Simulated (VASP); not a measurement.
# Mo9S18F2 in VASP: single point with PBE+D3(BJ)

Aim: the single point of Mo9S18F2 with PBE+D3(BJ).

All numbers are computed with VASP 6.6.1; they aren't measurements. Logs are shortened: lines on timing, memory, paths and dates and some standing lists are left out, and cuts for length are marked.

## 1. The cell of the first run

The cell holds a slab with vacuum, 29 atoms: a = 5.478 Å, b = 18.640 Å, c = 17.598 Å, α = 90.00°, β = 90.00°, γ = 98.45°.

## 2. Single point, PBE+D3(BJ)

INCAR

```
SYSTEM = Mo9S18F2
PREC     = Accurate       ! precision mode
ENCUT    = 520            ! plane-wave cutoff, eV
EDIFF    = 1E-6           ! SCF threshold, eV
ISMEAR   = 0              ! smearing method
SIGMA    = 0.05           ! smearing width, eV
LREAL    = .FALSE.        ! projectors in reciprocal space
LASPH    = .TRUE.         ! aspherical terms in the spheres
NELM     = 120            ! most SCF steps
ALGO     = Normal         ! electronic algorithm
ISIF     = 2              ! what is computed and relaxed
LWAVE    = .FALSE.        ! write WAVECAR
LCHARG   = .TRUE.         ! write CHGCAR
GGA      = PE             ! functional
IVDW     = 12             ! dispersion correction
LELF     = .TRUE.         ! ELF
LVHAR    = .TRUE.       
NBANDS   = 144            ! bands
GGA_COMPAT= .FALSE.      
NELMDL   = -8
```

KPOINTS

```
Automatic mesh
0
G
  2 1 1
  0 0 0
```

POSCAR

```
Mo9S18F2
1.0
    5.4784770000      0.0000000000      0.0000000000
   -2.7392380000     18.4379510000      0.0000000000
    0.0000000000      0.0000000000     17.5982300000
Mo S F
9 18 2
Direct
    0.0000000000      0.0000000000      0.0568238965
    0.5070950118      0.6824165549      0.1356562563
    0.0831491068      0.4655752692      0.0672339775
    0.5084766916      0.0246323466      0.1009316846
    0.0983753963      0.7245684187      0.2170893323
    0.5395679287      0.4434026861      0.1386868452
    0.1051837680      0.0821687833      0.1805615110
    0.6031378881      0.7439543581      0.2675831604
    0.0365272866      0.4047417199      0.2318460436
    0.8751253897      0.7502510989      0.0793511052
    0.2927507944      0.9188349074      0.0641449168
    0.4191483638      0.5610007858      0.0790755093
    0.9365490021      0.6476265177      0.1182182526
    0.7187196540      0.0498383470     -0.0156212869
    0.3410446714      0.3950519773      0.0186493755
    0.4337915280      0.8034916678      0.1630837306
    0.8233937686      0.9747918302      0.1740125001
    0.9167707112      0.5148582399      0.1788862289
    0.3474178883      0.6307885296      0.2510288819
    0.2510790457      0.1122230990      0.0603984605
    0.8302318007      0.3609601739      0.1134381128
    0.9519291443      0.8319152708      0.2617492782
    0.4035611842      1.0363351654      0.2392204784
    0.4138274218      0.4776773732      0.2573644622
    0.8836838096      0.6778930587      0.3268971368
    0.8950731368      0.1636387904      0.2179364061
    0.3235622506      0.3327412032      0.1891365779
    0.8676607890      0.3196687094      0.2779350537
    0.9527435728      0.4425025319      0.3277934201
```

Potentials or basis: VASP PAW PBE potentials, release 64 (Mo_sv, S, F).

Started as:

```
$ cat potpaw_PBE.64/Mo_sv/POTCAR potpaw_PBE.64/S/POTCAR potpaw_PBE.64/F/POTCAR > POTCAR
$ mpirun -np 1 vasp_std > vasp.out
```

OUTCAR:

```text
SYSTEM = Mo9S18F2
   PREC = Accurate
   ENCUT = 520
   EDIFF = 1E-6
   ISMEAR = 0
   LREAL = .FALSE.
   LASPH = .TRUE.
   NELM = 120
   ISIF = 2
   GGA = PE
   IVDW = 12
   NELMDL = -8
 IVDW          = 12

 ion  position               nearest neighbor table
   1  0.000  0.000  0.057-  17 2.30  14 2.30  20 2.33  11 2.36   7 2.68   4 2.86   4 2.90
   2  0.507  0.682  0.136-  19 2.36  16 2.40  10 2.43  12 2.45  13 2.55   8 2.61   5 2.86  13 3.11

   3  0.083  0.466  0.067-  15 2.24  21 2.36  12 2.37  18 2.40   6 2.88   9 3.11   6 3.20
   4  0.508  0.025  0.101-  11 2.24  14 2.37  20 2.42  17 2.44  23 2.52   1 2.86   1 2.90   7 2.95

   5  0.098  0.725  0.217-  13 2.34  25 2.36  16 2.38  22 2.40  19 2.44  10 2.79   2 2.86   8 2.88
                             8 2.93
   6  0.540  0.443  0.139-  24 2.32  27 2.39  18 2.39  21 2.41  15 2.48  12 2.60   3 2.88   9 3.20
                             3 3.20   9 3.35
   7  0.105  0.082  0.181-  26 2.14  23 2.21  20 2.30  17 2.34   1 2.68   4 2.95
   8  0.603  0.744  0.268-  22 2.33  25 2.35  19 2.37  16 2.40   2 2.61   5 2.88   5 2.93
   9  0.037  0.405  0.232-  28 1.90  29 1.91  27 2.34  24 2.34  18 2.43  21 2.45   3 3.11   6 3.20
                             6 3.35
  10  0.875  0.750  0.079-  13 2.10   2 2.43   5 2.79
  11  0.293  0.919  0.064-   4 2.24   1 2.36
  12  0.419  0.561  0.079-   3 2.37   2 2.45   6 2.60
  13  0.937  0.648  0.118-  10 2.10   5 2.34   2 2.55  18 2.68   2 3.11
  14  0.719  0.050  0.984-   1 2.30   4 2.37
  15  0.341  0.395  0.019-   3 2.24   6 2.48
  16  0.434  0.803  0.163-   5 2.38   2 2.40   8 2.40
  17  0.823  0.975  0.174-   1 2.30   7 2.34   4 2.44
  18  0.917  0.515  0.179-   6 2.39   3 2.40   9 2.43  13 2.68
  19  0.347  0.631  0.251-   2 2.36   8 2.37   5 2.44
  20  0.251  0.112  0.060-   7 2.30   1 2.33   4 2.42
  21  0.830  0.361  0.113-   3 2.36   6 2.41   9 2.45
  22  0.952  0.832  0.262-   8 2.33   5 2.40
  23  0.404  0.036  0.239-   7 2.21   4 2.52
  24  0.414  0.478  0.257-   6 2.32   9 2.34
  25  0.884  0.678  0.327-   8 2.35   5 2.36
  26  0.895  0.164  0.218-   7 2.14
  27  0.324  0.333  0.189-   9 2.34   6 2.39
  28  0.868  0.320  0.278-   9 1.90
  29  0.953  0.443  0.328-   9 1.91

  LATTYP: Found a base centered orthorhombic cell.
 ALAT       =     5.4784770000
 B/A-ratio  =     6.7310498885
 C/A-ratio  =     3.2122485866

  Lattice vectors:

 A1 = (   2.7392380000, -18.4379510000,   0.0000000000)
 A2 = (   2.7392390000,  18.4379510000,   0.0000000000)
 A3 = (   0.0000000000,   0.0000000000,  17.5982300000)

Analysis of symmetry for initial positions (statically):
=====================================================================
 Subroutine PRICEL returns:
 Original cell was already a primitive cell.

 Routine SETGRP: Setting up the symmetry group for a
 base centered orthorhombic supercell.

 Subroutine GETGRP returns: Found  1 space group operations
 (whereof  1 operations were pure point group operations)
 out of a pool of  8 trial point group operations.

The static configuration has the point symmetry C_1 .

Analysis of symmetry for dynamics (positions and initial velocities):
=====================================================================
 Subroutine PRICEL returns:
 Original cell was already a primitive cell.

 Routine SETGRP: Setting up the symmetry group for a
 base centered orthorhombic supercell.

 Subroutine GETGRP returns: Found  1 space group operations
 (whereof  1 operations were pure point group operations)
 out of a pool of  8 trial point group operations.

The dynamic configuration has the point symmetry C_1 .

 Subroutine INISYM returns: Found  1 space group operations
 (whereof  1 operations are pure point group operations),
 and found     1 'primitive' translations

----------------------------------------------------------------------------------------

                                     Primitive cell

  volume of cell :    1777.6305

  direct lattice vectors                    reciprocal lattice vectors
     5.478477000  0.000000000  0.000000000     0.182532481  0.027117976  0.000000000
    -2.739238000 18.437951000  0.000000000     0.000000000  0.054235961  0.000000000
     0.000000000  0.000000000 17.598230000     0.000000000  0.000000000  0.056823896

  length of vectors
     5.478477000 18.640318181 17.598230000     0.184535881  0.054235961  0.056823896

[... 96 lines left out ...]
|        The reciprocal lattice is base centered orthorhombic,                |
|        whereas your k-lattice is simple monoclinic.                         |
|                                                                             |
|     Results are often still useful ...                                      |
|                                                                             |
 -----------------------------------------------------------------------------

 WARNING: IBZKPT: internal override: KBLOWUP is changed to .FALSE.
      ... skipping the blow-up phase ...

 Subroutine IBZKPT returns following result:
 ===========================================

 Found      2 irreducible k-points:

 Following reciprocal coordinates:
            Coordinates               Weight
  0.000000  0.000000  0.000000      1.000000
  0.500000  0.000000  0.000000      1.000000
   k-points           NKPTS =      2   k-points in BZ     NKDIM =      2   number of bands    NBANDS=    144
   number of dos      NEDOS =    301   number of ions     NIONS =     29
   total plane-waves  NPLWV = 823200
   dimension x,y,z NGX =    42 NGY =  140 NGZ =  140
   dimension x,y,z NGXF=    84 NGYF=  280 NGZF=  280
   ions per type =               9  18   2
   NGX,Y,Z   is equivalent  to a cutoff of  12.75, 12.49, 13.23 a.u.
   NGXF,Y,Z  is equivalent  to a cutoff of  25.49, 24.97, 26.45 a.u.
 SYSTEM =  Mo9S18F2
   PREC   = accura    normal or accurate (medium, high low for compatibility)
   ISTART =      0    job   : 0-new  1-cont  2-samecut
   ICHARG =      2    charge: 1-file 2-atom 10-const
   ISPIN  =      1    spin polarized calculation?
   LNONCOLLINEAR =      F non collinear calculations
   LSORBIT =      F    spin-orbit coupling
   LASPH  =      T    aspherical Exc in radial PAW
   ENCUT  =  520.0 eV  38.22 Ry    6.18 a.u.  10.19 34.66 32.72*2*pi/ulx,y,z
   NELM   =    120;   NELMIN=  2; NELMDL= -8     # of ELM steps
   EDIFF  = 0.1E-05   stopping-criterion for ELM
   LREAL  =      F    real-space projection
   EDIFFG = 0.1E-04   stopping-criterion for IOM
   NSW    =      0    number of steps for IOM
   IBRION =     -1    ionic relax: 0-MD 1-quasi-New 2-CG
   NFREE  =      0    steps in history (QN), initial steepest desc. (CG)
   ISIF   =      2    stress and relaxation
   ISYM   =      2    0-nonsym 1-usesym 2-fastsym
   POTIM  = 0.5000    time-step for ionic-motion
   TEBEG  =    0.0;   TEEND  =   0.0 temperature during run
   PSTRESS=    0.0 pullay stress
   NELECT =     248.0000    total number of electrons
   NUPDOWN=      -1.0000    fix difference up-down
   EMIN   =  10.00;   EMAX   =-10.00  energy-range for DOS
   EFERMI =   0.00;   METHOD = LEGACY
   ISMEAR =     0;   SIGMA  =   0.05  broadening in eV -4-tet -1-fermi 0-gaus
   EFERMI_NEDOS =   21; number of points for ismear=-14 and -15
   IALGO  =     38    algorithm
   IMIX   =      4    mixing-type and parameters
     AMIX     =   0.40;   BMIX     =  1.00
     AMIX_MAG =   1.60;   BMIX_MAG =  1.00
  volume/ion in A,a.u.               =      61.30       413.66
  Fermi-wavevector in a.u.,A,eV,Ry     =   0.849073  1.604515  9.808773  0.720925
  Thomas-Fermi vector in A             =   1.964836
   LORBIT       =      0    0 simple, 1 ext, 2 COOP (PROOUT), +10 PAW based schemes
   GGA     = PE    functional components
   LHFCALC =     F    Hartree Fock is set to
   AEXX    =    0.0000 exact exchange contribution
   IVDW    =    12    specifies the selected vdW correction
   LEPSILON=     F    determine dielectric tensor
   LRPA    =     F    only Hartree local field effects (RPA)
 non-spin polarized calculation
 Gauss-broadening in eV      SIGMA  =   0.05
  energy-cutoff  :      520.00
  volume of cell :     1777.63
 maximum number of plane-waves:     47907
 NGX is ok and might be reduce to    42
   NGX = 21   NGY = 69   NGZ = 65

 number of electron     248.0000019 magnetization

 Free energy of the ion-electron system (eV)
  ---------------------------------------------------
  ext. energy  EPLUGINS =         0.00000000
  ---------------------------------------------------
  free energy    TOTEN  =      -188.92844463 eV

  energy without entropy =     -188.92810637  energy(sigma->0) =     -188.92827550

 E-fermi :  -1.8421     XC(G=0):  -3.9403

 val. band max:       -1.9476779411   @ k =   0.5000   0.0000   0.0000
 cond. band min:      -1.7329135568   @ k =   0.0000   0.0000   0.0000
 fundamental gap:      0.2147643843
 Fermi energy:        -1.8420689025

 k-point     1 :       0.0000    0.0000    0.0000
  band No.  band energies     occupation
      1     -64.0215      2.00000
      2     -63.4241      2.00000
      3     -63.3415      2.00000
      4     -63.3110      2.00000
      5     -63.2522      2.00000
      6     -63.1326      2.00000
[... 128 lines left out ...]
    135      -0.6514      0.00000
    136      -0.4613      0.00000

 k-point     2 :       0.5000    0.0000    0.0000
  band No.  band energies     occupation
      1     -64.0214      2.00000
      2     -63.4118      2.00000
      3     -63.3530      2.00000
      4     -63.3119      2.00000
      5     -63.2500      2.00000
      6     -63.1349      2.00000
[... 128 lines left out ...]
    135      -0.4989      0.00000
    136      -0.4788      0.00000
 [bands above 136 left out]

------------------------ aborting loop because EDIFF is reached ----------------------------------------

 Edisp (eV)   -6.68682

 E8    (eV) :    -2.8501

  FORCE on cell =-STRESS in cart. coord.  units (eV):
  Direction    XX          YY          ZZ          XY          YZ          ZX
  --------------------------------------------------------------------------------------
  -------------------------------------------------------------------------------------
  Total      -6.92538    -1.34125    -0.85218    -0.47771    -0.12927     0.31714
  in kB      -6.24184    -1.20887    -0.76807    -0.43056    -0.11651     0.28583
  external pressure =       -2.74 kB  Pullay stress =        0.00 kB

 VOLUME and BASIS-vectors are now :
 -----------------------------------------------------------------------------
  energy-cutoff  :      520.00
  volume of cell :     1777.63
      direct lattice vectors                 reciprocal lattice vectors
     5.478477000  0.000000000  0.000000000     0.182532481  0.027117976  0.000000000
    -2.739238000 18.437951000  0.000000000     0.000000000  0.054235961  0.000000000
     0.000000000  0.000000000 17.598230000     0.000000000  0.000000000  0.056823896

 POSITION                                       TOTAL-FORCE (eV/Angst)
 -----------------------------------------------------------------------------------
      0.00000      0.00000      1.00000         0.503596      0.424887     -0.084897
      0.90881     12.58236      2.38731         0.022933      0.073493      0.085359
     -0.81979      8.58425      1.18320        -0.106844     -0.081478      0.435380
      2.71820      0.45417      1.77622        -0.018365      0.020333     -0.000734
     -1.44582     13.35956      3.82039        -0.078499     -0.015887      0.076001
      1.74143      8.17544      2.44064         0.132468     -0.027468     -0.127162
[... 21 lines left out ...]
      3.87781      5.89404      4.89117        -0.065369     -0.106551      0.036618
      4.00746      8.15884      5.76858        -0.033039      0.014096      0.132416
 -----------------------------------------------------------------------------------
    total drift:                               -0.000330     -0.000762      0.001721

  FREE ENERGIE OF THE ION-ELECTRON SYSTEM (eV)
  ---------------------------------------------------
  free  energy   TOTEN  =      -195.6152613042 eV

  energy  without entropy=     -195.6149230353  energy(sigma->0) =     -195.61509217
```

Wall time 1.6 h (1 thread of Intel Xeon 8259CL, shared host); peak memory 1.5 GiB.

What came out:

| Item | Value |
| --- | --- |
| Free energy | -195.6153 eV |
| Largest force | 0.739 eV/Å |
| Band gap on the k mesh | 0.21 eV (least direct gap 0.22 eV) |
| Dispersion energy per atom | -0.231 eV |

Forces in eV/Å, atoms in the order of the input:
```
Mo   0.504  0.425 -0.085
Mo   0.023  0.073  0.085
Mo  -0.107 -0.081  0.435
Mo  -0.018  0.020 -0.001
Mo  -0.078 -0.016  0.076
Mo   0.132 -0.027 -0.127
Mo  -0.021 -0.008  0.008
Mo   0.104 -0.016 -0.083
Mo   0.104  0.037 -0.399
S    0.094 -0.383  0.285
S   -0.688 -0.189 -0.191
S    0.031  0.049  0.019
S   -0.011  0.162 -0.245
S   -0.003 -0.011 -0.003
S   -0.007  0.016  0.019
S   -0.042 -0.022 -0.040
S    0.019  0.010  0.004
S    0.018 -0.023  0.033
S    0.009 -0.003  0.059
S    0.003 -0.013  0.014
S    0.031  0.027  0.004
S   -0.016 -0.017 -0.010
S   -0.016  0.005 -0.004
S    0.014 -0.028 -0.045
S    0.037  0.044  0.071
S    0.014 -0.003  0.004
S   -0.029  0.066 -0.054
F   -0.065 -0.107  0.037
F   -0.033  0.014  0.132
```

Levels at points of the mesh, in eV from the valence-band top:
```
           k point  band 121  band 122  band 123  band 124  band 125  band 126  band 127  band 128
(0.00, 0.00, 0.00)     -0.43     -0.29     -0.12     -0.04      0.21      0.43      0.51      0.65
(0.50, 0.00, 0.00)     -0.25     -0.20     -0.10      0.00      0.22      0.30      0.54      0.63
```

Caveat: the k points lie up to 0.58 Å⁻¹ apart; there is no dipole correction, which matters where the two faces differ.
